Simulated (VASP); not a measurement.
Input of a VASP 6.6.1 run:

The input INCAR:

```
PREC = Accurate ; ENCUT = 600
EDIFF = 1E-7 ; ISMEAR = 0
SIGMA = 0.1 ; LREAL = False
LASPH = True ; NELM = 60
ALGO = Normal ; ISIF = 3
LWAVE = False ; LCHARG = False
GGA = PS ; IBRION = 2
NSW = 70 ; EDIFFG = -0.008
PSTRESS = 300.0
```

Contents of KPOINTS:

```
regular mesh
0
Gamma
  14 14 10
```

Contents of POSCAR:

```
ZrH
1.0
    2.9851625034      0.0000000000      0.0000000000
    0.0000000000      2.9851625034      0.0000000000
    0.0000000000      0.0000000000      4.7578080937
Zr H
2 2
Direct
    0.0000000000      0.5000000000      0.0000000000
    0.5000000000      0.0000000000      0.5000000000
    0.0000000000      0.0000000000      0.7500000000
    0.0000000000      0.0000000000      0.2500000000
```

Potentials or basis: VASP PAW PBE potentials, release 64 (Zr_sv, H).

Launch:

```sh
$ cat potpaw_PBE.64/Zr_sv/POTCAR potpaw_PBE.64/H/POTCAR > POTCAR
$ mpirun -np 1 vasp_std > vasp.out
```

(1) What does it give for the band gap on the k mesh?

(2) Predict the relaxed cell.

(3) Estimate the relaxed volume.

(4) Predict the space group after relaxing (to 0.1 Å).

Answers

(1) zero (bands 13 and 14 overlap by 1.07 eV).

(2) a = 2.960 Å, b = 2.960 Å, c = 4.843 Å, α = 90.00°, β = 90.00°, γ = 90.00°.

(3) 10.61 Å³/atom.

(4) P4_2/mmc (No. 131).

Caveat: the cell is relaxed towards a set pressure, so the run minimises the enthalpy, not the energy; the PAW data sets were made with another functional, which shifts forces and pressure a little.

Time and hardware: the PBEsol cell relaxation behind this (4 atoms in its input) took 4.5 min of wall time on one MPI rank of AMD EPYC 9R45 (Zen 5). The host was shared with other jobs.
